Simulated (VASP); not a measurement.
# LiTmH4 (P1) in VASP: a series of runs

The runs below take LiTmH4 through relaxation of cell and atoms, single point, with PBE.

All numbers are computed with VASP 6.6.1; they aren't measurements. Logs are shortened: lines on timing, memory, paths and dates and some standing lists are left out, and cuts for length are marked.

### Step 1. The cell of the first run

The typed cell holds 12 atoms: a = 3.493 Å, b = 5.726 Å, c = 6.030 Å, α = 90.96°, β = 90.73°, γ = 89.42°.

### Step 2. Relaxation of cell and atoms, PBE

Input file INCAR:

```
SYSTEM = LiTmH4
ALGO = Normal
EDIFF = 1E-7
EDIFFG = -0.025
ENCUT = 750
GGA = PE
GGA_COMPAT = .False.
IBRION = 2
ISIF = 3
ISMEAR = 0
LASPH = .True.
LCHARG = .False.
LMAXMIX = 6
LREAL = .False.
LWAVE = .False.
NELM = 200
NELMIN = 4
NSW = 80
PREC = Accurate
SIGMA = 0.1
```

Input file KPOINTS:

```
k-points
0
Gamma
  4 4 2
  0 0 0
```

Input file POSCAR:

```
LiTmH4
1.0
    3.4925646932      0.0176111314     -0.0219980153
    0.0291768907      5.7260459182     -0.0474217785
   -0.0388327673     -0.0505290262      6.0300084085
Li Tm H
2 2 8
Direct
    0.9719354930      0.5337898014      0.0688561573
    0.5364873446      0.4756341737      0.6062947241
    0.0287845604      0.9457649895      0.7066424398
    0.4346276811      0.0855785602      0.1734282338
    0.4730827995      0.1994847076      0.6938094250
   -0.0148346070      0.1183763707      0.4208871838
    0.4833104475      0.8351406753      0.5574773027
    0.0573631612      0.7987740634      0.2022018665
    0.5476431469      0.8432554010      0.8859811092
    0.5438530250      0.4415839270      0.2365202953
   -0.0775037616      0.5803539234      0.7308257589
    0.0152507094      0.1422634068      0.0271104766
```

Potentials or basis: VASP PAW PBE potentials, release 64 (Li_sv, Tm_3, H), 4f in core.

Launch:

```bash
$ cat potpaw_PBE.64/Li_sv/POTCAR potpaw_PBE.64/Tm_3/POTCAR potpaw_PBE.64/H/POTCAR > POTCAR
$ mpirun -np 1 vasp_std > vasp.out
```

OUTCAR:

```text
SYSTEM = LiTmH4
   EDIFF = 1E-7
   EDIFFG = -0.025
   ENCUT = 750
   GGA = PE
   IBRION = 2
   ISIF = 3
   ISMEAR = 0
   LASPH = .True.
   LREAL = .False.
   NELM = 200
   NELMIN = 4
   NSW = 80
   PREC = Accurate

 ion  position               nearest neighbor table
   1  0.972  0.534  0.069-   8 1.73   4 3.09
   2  0.536  0.476  0.606-  11 1.65   5 1.69
   3  0.029  0.946  0.707-   7 1.93   6 2.00   9 2.10  11 2.14   5 2.14   9 2.18   7 2.19  12 2.22
                             4 3.23   4 3.59   4 3.64
   4  0.435  0.086  0.173-  12 1.73  10 2.11   8 2.13   6 2.18   9 2.24  12 2.25   1 3.09   3 3.23
                             3 3.59   3 3.64
   5  0.473  0.199  0.694-   2 1.69   3 2.14
   6  0.985  0.118  0.421-   3 2.00   4 2.18
   7  0.483  0.835  0.557-   3 1.93   3 2.19
   8  0.057  0.799  0.202-   1 1.73   4 2.13
   9  0.548  0.843  0.886-   3 2.10   3 2.18   4 2.24
  10  0.544  0.442  0.237-   4 2.11
  11  0.922  0.580  0.731-   2 1.65   3 2.14
  12  0.015  0.142  0.027-   4 1.73   3 2.22   4 2.25

  LATTYP: Found a triclinic cell.
 ALAT       =     6.0303451454
 B/A-ratio  =     1.3674820574
 C/A-ratio  =     0.5791838255
 COS(alpha) =     0.0022698621
 COS(beta)  =     0.0127795711
 COS(gamma) =     0.7196797311

  Lattice vectors:

 A1 = (  -0.0388327673,  -0.0505290262,   6.0300084085)
 A2 = (  -0.0096558766,   5.6755168920,   5.9825866300)
 A3 = (  -3.4925646932,  -0.0176111314,   0.0219980153)

Analysis of symmetry for initial positions (statically):
=====================================================================
 Subroutine PRICEL returns:
 Original cell was already a primitive cell.

 Routine SETGRP: Setting up the symmetry group for a
 triclinic supercell.

 Subroutine GETGRP returns: Found  1 space group operations
 (whereof  1 operations were pure point group operations)
 out of a pool of  2 trial point group operations.

The static configuration has the point symmetry C_1 .

Analysis of symmetry for dynamics (positions and initial velocities):
=====================================================================
 Subroutine PRICEL returns:
 Original cell was already a primitive cell.

 Routine SETGRP: Setting up the symmetry group for a
 triclinic supercell.

 Subroutine GETGRP returns: Found  1 space group operations
 (whereof  1 operations were pure point group operations)
 out of a pool of  2 trial point group operations.

The dynamic configuration has the point symmetry C_1 .

 Subroutine INISYM returns: Found  1 space group operations
 (whereof  1 operations are pure point group operations),
 and found     1 'primitive' translations

----------------------------------------------------------------------------------------

                                     Primitive cell

  volume of cell :     120.5753

  direct lattice vectors                    reciprocal lattice vectors
     3.492564693  0.017611131 -0.021998015     0.286341361 -0.001443872  0.001831916
     0.029176891  5.726045918 -0.047421778    -0.000871519  0.174657099  0.001457943
    -0.038832767 -0.050529026  6.030008408     0.001037745  0.001368288  0.165855397

  length of vectors
     3.492678371  5.726316615  6.030345145     0.286350861  0.174665358  0.165864287

  position of ions in fractional coordinates (direct lattice)
     0.971935493  0.533789801  0.068856157
     0.536487345  0.475634174  0.606294724
     0.028784560  0.945764989  0.706642440
     0.434627681  0.085578560  0.173428234
     0.473082799  0.199484708  0.693809425
     0.985165393  0.118376371  0.420887184
     0.483310448  0.835140675  0.557477303
     0.057363161  0.798774063  0.202201866
     0.547643147  0.843255401  0.885981109
     0.543853025  0.441583927  0.236520295
     0.922496238  0.580353923  0.730825759
     0.015250709  0.142263407  0.027110477

  ion indices of the primitive-cell ions
   primitive index   ion index
                 1           1
                 2           2
                 3           3
                 4           4
                 5           5
                 6           6
                 7           7
                 8           8
                 9           9
                10          10
                11          11
                12          12

----------------------------------------------------------------------------------------

 KPOINTS: k-points

Automatic generation of k-mesh.
 Grid dimensions read from file:
 generate k-points for:    4    4    2

 Generating k-lattice:

  Cartesian coordinates                     Fractional coordinates (reciprocal lattice)
     0.071585340 -0.000360968  0.000457979     0.250000000  0.000000000 -0.000000000
    -0.000217880  0.043664275  0.000364486     0.000000000  0.250000000  0.000000000
     0.000518873  0.000684144  0.082927698     0.000000000  0.000000000  0.500000000

  Length of vectors
     0.071587715  0.043666339  0.082932144

  Shift w.r.t. Gamma in fractional coordinates (k-lattice)
     0.000000000  0.000000000  0.000000000

 Subroutine IBZKPT returns following result:
 ===========================================

 Found     20 irreducible k-points:

 Following reciprocal coordinates:
            Coordinates               Weight
  0.000000  0.000000  0.000000      1.000000
  0.250000  0.000000 -0.000000      2.000000
  0.500000  0.000000 -0.000000      1.000000
  0.000000  0.250000  0.000000      2.000000
  0.250000  0.250000  0.000000      2.000000
  0.500000  0.250000 -0.000000      2.000000
[... 12 lines left out ...]
  0.250000  0.500000  0.500000      2.000000
  0.500000  0.500000  0.500000      1.000000
   k-points           NKPTS =     20   k-points in BZ     NKDIM =     20   number of bands    NBANDS=     23
   number of dos      NEDOS =    301   number of ions     NIONS =     12
   total plane-waves  NPLWV =  93312
   dimension x,y,z NGX =    32 NGY =   54 NGZ =   54
   dimension x,y,z NGXF=    64 NGYF=  108 NGZF=  108
   ions per type =               2   2   8
   NGX,Y,Z   is equivalent  to a cutoff of  15.23, 15.68, 14.89 a.u.
   NGXF,Y,Z  is equivalent  to a cutoff of  30.46, 31.35, 29.77 a.u.
 SYSTEM =  LiTmH4
   PREC   = accura    normal or accurate (medium, high low for compatibility)
   ISTART =      0    job   : 0-new  1-cont  2-samecut
   ICHARG =      2    charge: 1-file 2-atom 10-const
   ISPIN  =      1    spin polarized calculation?
   LNONCOLLINEAR =      F non collinear calculations
   LSORBIT =      F    spin-orbit coupling
   LASPH  =      T    aspherical Exc in radial PAW
   ENCUT  =  750.0 eV  55.12 Ry    7.42 a.u.   7.80 12.79 13.47*2*pi/ulx,y,z
   NELM   =    200;   NELMIN=  4; NELMDL= -5     # of ELM steps
   EDIFF  = 0.1E-06   stopping-criterion for ELM
   LREAL  =      F    real-space projection
   EDIFFG = -.3E-01   stopping-criterion for IOM
   NSW    =     80    number of steps for IOM
   IBRION =      2    ionic relax: 0-MD 1-quasi-New 2-CG
   NFREE  =      1    steps in history (QN), initial steepest desc. (CG)
   ISIF   =      3    stress and relaxation
   ISYM   =      2    0-nonsym 1-usesym 2-fastsym
   POTIM  = 0.5000    time-step for ionic-motion
   TEBEG  =    0.0;   TEEND  =   0.0 temperature during run
   PSTRESS=    0.0 pullay stress
   NELECT =      32.0000    total number of electrons
   NUPDOWN=      -1.0000    fix difference up-down
   EMIN   =  10.00;   EMAX   =-10.00  energy-range for DOS
   EFERMI =   0.00;   METHOD = LEGACY
   ISMEAR =     0;   SIGMA  =   0.10  broadening in eV -4-tet -1-fermi 0-gaus
   EFERMI_NEDOS =   21; number of points for ismear=-14 and -15
   IALGO  =     38    algorithm
   IMIX   =      4    mixing-type and parameters
     AMIX     =   0.40;   BMIX     =  1.00
     AMIX_MAG =   1.60;   BMIX_MAG =  1.00
  volume/ion in A,a.u.               =      10.05        67.81
  Fermi-wavevector in a.u.,A,eV,Ry     =   1.052055  1.988097 15.059211  1.106821
  Thomas-Fermi vector in A             =   2.187123
   LORBIT       =      0    0 simple, 1 ext, 2 COOP (PROOUT), +10 PAW based schemes
   GGA     = PE    functional components
   LHFCALC =     F    Hartree Fock is set to
   AEXX    =    0.0000 exact exchange contribution
   IVDW    =     0    specifies the selected vdW correction
   LEPSILON=     F    determine dielectric tensor
   LRPA    =     F    only Hartree local field effects (RPA)
 conjugate gradient relaxation of ions
 non-spin polarized calculation
 Gauss-broadening in eV      SIGMA  =   0.10
  energy-cutoff  :      750.00
  volume of cell :      120.58
 maximum number of plane-waves:      5656
   NGX = 15   NGY = 25   NGZ = 27

--------------------------------------- Ionic step        1  -------------------------------------------

 number of electron      32.0000003 magnetization

 Free energy of the ion-electron system (eV)
  ---------------------------------------------------
  ext. energy  EPLUGINS =         0.00000000
  ---------------------------------------------------
  free energy    TOTEN  =       -43.86108474 eV

  energy without entropy =      -43.86108474  energy(sigma->0) =      -43.86108474

------------------------ aborting loop because EDIFF is reached ----------------------------------------

  FORCE on cell =-STRESS in cart. coord.  units (eV):
  Direction    XX          YY          ZZ          XY          YZ          ZX
  --------------------------------------------------------------------------------------
  -------------------------------------------------------------------------------------
  Total        4.3718162      1.9773270      1.0856315     -1.0358606      0.2224606      2.8144482
  in kB       58.0916824     26.2742637     14.4256197    -13.7642755      2.9560054     37.3977366
  external PRESSURE =      32.9305220 kB  Pullay stress =       0.0000000 kB
[... 119 lines left out ...]
  FREE ENERGIE OF THE ION-ELECTRON SYSTEM (eV)
  ---------------------------------------------------
  free  energy   TOTEN  =       -45.3010838201 eV

  energy  without entropy=      -45.3010838201  energy(sigma->0) =      -45.30108382

[... ionic steps 4 to 21 ...]

--------------------------------------- Ionic step       22  -------------------------------------------

 number of electron      32.0000002 magnetization

------------------------ aborting loop because EDIFF is reached ----------------------------------------

  FORCE on cell =-STRESS in cart. coord.  units (eV):
  Direction    XX          YY          ZZ          XY          YZ          ZX
  --------------------------------------------------------------------------------------
  -------------------------------------------------------------------------------------
  Total        0.0509357      0.0710453      0.0065426      0.0030354     -0.0046690      0.0018468
  in kB        0.6865221      0.9575628      0.0881822      0.0409121     -0.0629295      0.0248912
  external PRESSURE =       0.5774224 kB  Pullay stress =       0.0000000 kB
[... 77 lines left out ...]
  energy  without entropy=      -45.9813192556  energy(sigma->0) =      -45.98131926

--------------------------------------- Ionic step       24  -------------------------------------------

 number of electron      32.0000002 magnetization

 Free energy of the ion-electron system (eV)
  ---------------------------------------------------
  ext. energy  EPLUGINS =         0.00000000
  ---------------------------------------------------
  free energy    TOTEN  =       -45.98161956 eV

  energy without entropy =      -45.98161956  energy(sigma->0) =      -45.98161956

 E-fermi :   0.8637     XC(G=0):  -9.0294

 val. band max:        0.2611654155   @ k =   0.0000   0.0000   0.0000
 cond. band min:       2.4710870505   @ k =   0.2500   0.5000   0.0000
 fundamental gap:      2.2099216350
 Fermi energy:         0.8637220029

 k-point     1 :       0.0000    0.0000    0.0000
  band No.  band energies     occupation
      1     -44.4246      2.00000
      2     -44.4168      2.00000
      3     -23.6910      2.00000
      4     -23.4211      2.00000
      5     -23.3537      2.00000
      6     -23.2039      2.00000
[... 548 lines left out ...]
  FREE ENERGIE OF THE ION-ELECTRON SYSTEM (eV)
  ---------------------------------------------------
  free  energy   TOTEN  =       -45.9816195629 eV

  energy  without entropy=      -45.9816195629  energy(sigma->0) =      -45.98161956

 reached required accuracy - stopping structural energy minimisation
```

It took 12 min on 1 thread of Intel Xeon 6975P-C (Granite Rapids), shared host; peak memory 0.36 GiB.

Results:

```yaml
Free_energy: -45.9816 eV
Relaxed_volume: 9.91 Å³/atom
Relaxed_cell: a = 3.447 Å, b = 5.698 Å, c = 6.057 Å, α = 90.07°, β = 90.01°, γ = 89.95°
Space_group_after_relaxing_to_0.1_Å: Pmn2_1 (No. 31)
Energy_gained_by_relaxing: 176.7 meV/atom
Ionic_steps: 24
Pressure_after_relaxing: 0.0 GPa
Largest_force_after_relaxing: 0.020 eV/Å
Band_gap_on_the_k_mesh: 2.21 eV (least direct gap 3.09 eV)
```

Forces in eV/Å, atoms in the order of the input:
```
Li  -0.001 -0.001 -0.006
Li  -0.002 -0.002  0.001
Tm   0.003 -0.003  0.020
Tm  -0.002  0.008 -0.004
H    0.004 -0.004 -0.008
H   -0.001 -0.008 -0.009
H   -0.006 -0.003 -0.002
H   -0.003  0.009 -0.006
H   -0.001  0.001 -0.009
H    0.002  0.000  0.008
H    0.002  0.000  0.009
H    0.006  0.004  0.006
```

The path:
```csv
step,energy change (eV),largest force (eV/Å),pressure (GPa),volume (Å³)
1,0.0000,5.9112,3.29,120.58
2,-1.3996,1.3434,-2.00,124.19
3,-1.4400,1.1986,-2.31,124.71
4,-1.4572,1.1766,-2.69,125.74
5,-1.4602,1.1503,-2.60,125.45
6,-1.7271,0.6062,-1.67,122.59
7,-1.8822,0.9414,0.51,118.32
8,-2.0061,0.4926,0.56,117.83
9,-2.0514,0.3998,0.88,117.28
10,-2.0850,0.1938,0.00,118.68
11,-2.0854,0.2439,-0.10,118.86
12,-2.1021,0.1147,-0.29,119.17
13,-2.1053,0.1574,-0.41,119.38
14,-2.1117,0.0597,0.02,118.63
15,-2.1124,0.0709,0.22,118.30
16,-2.1157,0.0591,0.13,118.47
17,-2.1168,0.0536,0.06,118.63
18,-2.1185,0.0352,-0.05,118.87
19,-2.1187,0.0660,-0.11,119.03
20,-2.1198,0.0291,0.00,118.94
21,-2.1198,0.0314,-0.01,118.92
22,-2.1202,0.0307,0.06,118.87
23,-2.1202,0.0409,0.05,118.86
24,-2.1205,0.0201,0.02,118.96
```

Final structure:
```
Li Tm H
1.0
     3.44686    0.00187    0.00022
     0.00208    5.69829   -0.00280
    -0.00131   -0.00397    6.05661
Li Tm H
2 2 8
Direct
  0.99982 0.50514 0.07279
  0.50065 0.49473 0.57210
  0.99997 0.96127 0.72305
  0.49998 0.03864 0.22351
  0.49951 0.19207 0.68887
  0.99987 0.13370 0.41574
  0.50070 0.83669 0.52432
  0.00038 0.80768 0.18920
  0.50025 0.86709 0.91552
  0.49949 0.41433 0.23058
  0.00017 0.58562 0.72997
  0.99920 0.16304 0.02439
```

Levels at points of the mesh, in eV from the valence-band top:
```csv
k point,band 14,band 15,band 16,band 17,band 18,band 19
"(0.00, 0.00, 0.00)",-2.11,-1.68,0.00,3.25,3.71,4.28
"(0.50, 0.00, 0.00)",-2.27,-1.73,-1.73,3.43,3.44,3.92
"(0.00, 0.50, 0.00)",-2.06,-0.67,-0.15,2.95,3.74,4.67
"(0.50, 0.50, 0.00)",-2.59,-1.50,-1.49,2.95,2.95,3.96
"(0.00, 0.00, 0.50)",-1.92,-0.99,-0.98,3.92,3.92,4.92
"(0.50, 0.00, 0.50)",-2.37,-1.82,-1.81,4.01,4.01,4.12
"(0.00, 0.50, 0.50)",-1.35,-0.66,-0.65,3.29,3.29,4.86
"(0.50, 0.50, 0.50)",-2.38,-1.88,-1.87,3.30,3.31,4.37
```

Caveat: the k points lie up to 0.52 Å⁻¹ apart in the final cell; spin-orbit coupling is left out, which moves the levels of the heavy elements; the 4f electrons are frozen in the core, so they carry no moment and show no levels. Spin polarisation is off, so any magnetic state and its effect on volume and gap are missing.

### Step 3. Single point, PBE

This run uses another cell than the first one, of 9.21 Å³/atom.

Input file INCAR:

```
SYSTEM = LiTmH4
  PREC = Accurate
  ENCUT = 750
  EDIFF = 1E-6
  ISMEAR = 0
  SIGMA = 0.1
  LREAL = .FALSE.
  LASPH = .TRUE.
  NELM = 200
  ALGO = Normal
  ISIF = 2
  LWAVE = .FALSE.
  LCHARG = .TRUE.
  GGA = PE
  LELF = .TRUE.
  LVHAR = .TRUE.
  NBANDS = 28
  GGA_COMPAT = .FALSE.
  LMAXMIX = 6
```

Input file KPOINTS:

```
regular mesh
0
G
  6 4 4
  0 0 0
```

Input file POSCAR:

```
LiTmH4
1.0
    3.5028462358      0.0000000000      0.0000000000
   -0.1246172385      5.1339949530      0.0000000000
   -0.0512605605     -0.3568848694      6.1469671025
Li Tm H
2 2 8
Direct
    0.9960337261      0.9990720249      0.9981909666
    0.6973804029      0.9937021474      0.5630664801
    0.2151330428      0.4768130539      0.7395765501
    0.7089978815      0.5163903812      0.2257015709
    0.7245568123      0.7309803589      0.7573331231
    0.2117953800      0.6226090319      0.4241999520
    0.7054767666      0.3578592097      0.5420984345
    0.2036140621      0.2908687516      0.1423584868
    0.7184287991      0.3328104180      0.9097485733
    0.7125548052      0.9306223032      0.2561279460
    0.2042008506      0.0690576745      0.7059344513
    0.2117107110      0.6792146449      0.0455467054
```

Potentials or basis: VASP PAW PBE potentials, release 64 (Li_sv, Tm_3, H), 4f in core.

Launch:

```bash
$ cat potpaw_PBE.64/Li_sv/POTCAR potpaw_PBE.64/Tm_3/POTCAR potpaw_PBE.64/H/POTCAR > POTCAR
$ mpirun -np 1 vasp_std > vasp.out
```

It took 2 min on 1 thread of Intel Xeon 6975P-C (Granite Rapids), shared host; peak memory 0.44 GiB.

The run converged. Its results:

```
Free energy            : -45.6233 eV
Pressure               : 1.8 GPa
Largest force          : 0.145 eV/Å
Band gap on the k mesh : 1.55 eV (least direct gap 2.39 eV)
```

Forces in eV/Å, atoms in the order of the input:
```
Li   0.030  0.013  0.059
Li   0.005  0.018 -0.056
Tm   0.020  0.035 -0.139
Tm  -0.053  0.118  0.021
H    0.003 -0.062 -0.037
H    0.060  0.063  0.059
H    0.040 -0.099 -0.046
H   -0.034 -0.060  0.112
H   -0.065  0.047 -0.043
H    0.090 -0.051  0.002
H   -0.070 -0.033  0.031
H   -0.027  0.010  0.037
```

Stress tensor (GPa, compression positive):
```
0.03 0.74 0.01
0.74 3.80 0.51
0.01 0.51 1.69
```

Levels at points of the mesh, in eV from the valence-band top:
| k point | band 12 | band 13 | band 14 | band 15 | band 16 | band 17 | band 18 | band 19 | band 20 | band 21 |
| --- | --- | --- | --- | --- | --- | --- | --- | --- | --- | --- |
| (0.00, 0.00, 0.00) | -3.13 | -2.64 | -2.44 | -1.77 | -0.20 | 2.98 | 3.09 | 4.44 | 4.66 | 5.05 |
| (0.50, 0.00, 0.00) | -3.13 | -2.93 | -2.53 | -2.39 | -2.15 | 2.57 | 2.86 | 2.97 | 3.99 | 5.29 |
| (0.00, 0.50, 0.00) | -2.87 | -2.83 | -2.56 | -0.49 | 0.00 | 2.50 | 3.08 | 3.95 | 4.08 | 4.51 |
| (0.50, 0.50, 0.00) | -3.34 | -3.06 | -2.84 | -2.09 | -1.64 | 2.05 | 2.38 | 3.29 | 3.59 | 4.27 |
| (0.00, 0.00, 0.50) | -2.77 | -2.44 | -2.08 | -1.99 | -0.96 | 3.32 | 4.04 | 4.19 | 4.54 | 4.74 |
| (0.50, 0.00, 0.50) | -3.34 | -3.08 | -2.59 | -2.44 | -2.10 | 3.54 | 3.93 | 4.01 | 4.31 | 4.70 |
| (0.00, 0.50, 0.50) | -3.79 | -2.13 | -1.78 | -1.05 | -0.20 | 2.43 | 2.99 | 4.02 | 4.24 | 4.39 |
| (0.50, 0.50, 0.50) | -3.26 | -3.18 | -2.85 | -2.40 | -1.83 | 2.89 | 3.18 | 3.53 | 4.00 | 5.22 |

Caveat: spin-orbit coupling is left out, which moves the levels of the heavy elements; the 4f electrons are frozen in the core, so they carry no moment and show no levels.
